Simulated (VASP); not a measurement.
A run of VASP 6.6.1 is set up as follows.

INCAR

```
SYSTEM = BaHfO3
  PREC = Accurate
  ENCUT = 600
  EDIFF = 1E-6
  ISMEAR = 0
  SIGMA = 0.1
  LREAL = .FALSE.
  LASPH = .TRUE.
  NELM = 120
  ALGO = Normal
  ISIF = 2
  LWAVE = .FALSE.
  LCHARG = .FALSE.
  GGA = PS
  NBANDS = 27
  GGA_COMPAT = .FALSE.
```

The input KPOINTS:

```
Automatic mesh
0
G
  4 4 4
  0 0 0
```

File POSCAR:

```
BaHfO3
1.0
    3.9701864740      0.0000000000      0.0000000000
    0.0000000000      3.9701864740      0.0000000000
    0.0000000000      0.0000000000      4.3148506482
Ba O Hf
1 3 1
Direct
    0.0000000000      0.0000000000      0.0000000000
    0.5000000000      0.5000000000      0.0000000000
    0.0000000000      0.5000000000      0.5000000000
    0.5000000000      0.0000000000      0.5000000000
    0.5000000000      0.5000000000      0.5000000000
```

Potentials or basis: VASP PAW PBE potentials, release 64 (Ba_sv, O, Hf_pv).

Command:

```sh
$ cat potpaw_PBE.64/Ba_sv/POTCAR potpaw_PBE.64/O/POTCAR potpaw_PBE.64/Hf_pv/POTCAR > POTCAR
$ mpirun -np 1 vasp_std > vasp.out
```

**Question.** What does it give for the band gap on the k mesh?

**Answer.** 3.32 eV (least direct gap 3.48 eV).

**Question.** What does it give for the pressure?

**Answer.** 12.6 GPa.

Stress tensor (GPa, compression positive):
```
20.92  0.00  0.00
 0.00 20.92  0.00
 0.00  0.00 -4.13
```

Caveat: the stress differs along the axes, from -4 to 21 GPa; the PAW data sets were made with another functional, which shifts forces and pressure a little; spin-orbit coupling is left out, which moves the levels of the heavy elements. A k mesh can miss the band edges.

Run time: the PBEsol single point behind this (5 atoms in its input) took 43 s (wall time) on one MPI rank of Intel Xeon (Emerald Rapids). The host was shared with other jobs.
